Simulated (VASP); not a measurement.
Write the native input for VASP 6.6.1 that does the following.

```
Task                   : single point
Functional             : LDA
Potentials or basis    : VASP PAW LDA potentials, release 64 (In_d, As)
Cutoff                 : 500 eV
k mesh                 : 12 × 12 × 12
Occupations            : gaussian, width 0.1 eV
Spin                   : no spin polarisation
Dipole correction      : no
Further INCAR settings : ALGO = Normal; EDIFF = 1e-06; NBANDS = 16
```

The structure of InAs lies in POSCAR:

```
InAs
1.0
    0.0000000000      3.0129536351      3.0129536351
    3.0129536351      0.0000000000      3.0129536351
    3.0129536351      3.0129536351      0.0000000000
In As
1 1
Direct
    0.0000000000      0.0000000000      0.0000000000
    0.2500000000      0.2500000000      0.2500000000
```

These files were run (other wordings do the same):

INCAR

```
SYSTEM = InAs
PREC = Accurate
ENCUT = 500
EDIFF = 1E-6
ISMEAR = 0
SIGMA = 0.1
LREAL = .FALSE.
LASPH = .TRUE.
NELM = 120
ALGO = Normal
ISIF = 2
LWAVE = .FALSE.
LCHARG = .FALSE.
NBANDS = 16
GGA_COMPAT = .FALSE.
```

KPOINTS

```
regular mesh
0
G
  12 12 12
  0 0 0
```

Potentials or basis: VASP PAW LDA potentials, release 64 (In_d, As).

Run with:

```bash
$ cat potpaw_LDA.64/In_d/POTCAR potpaw_LDA.64/As/POTCAR > POTCAR
$ mpirun -np 1 vasp_std > vasp.out
```

It gave:

```
Pressure               : 0.1 GPa
Band gap on the k mesh : zero (filled and empty bands touch)
```

Caveat: semilocal functionals underestimate gaps, and a narrow one can read as zero; spin-orbit coupling is left out, which moves the levels of the heavy elements.

It took 54 s on 1 thread of Intel Xeon 8481C (shared host), peak memory 0.19 GiB.
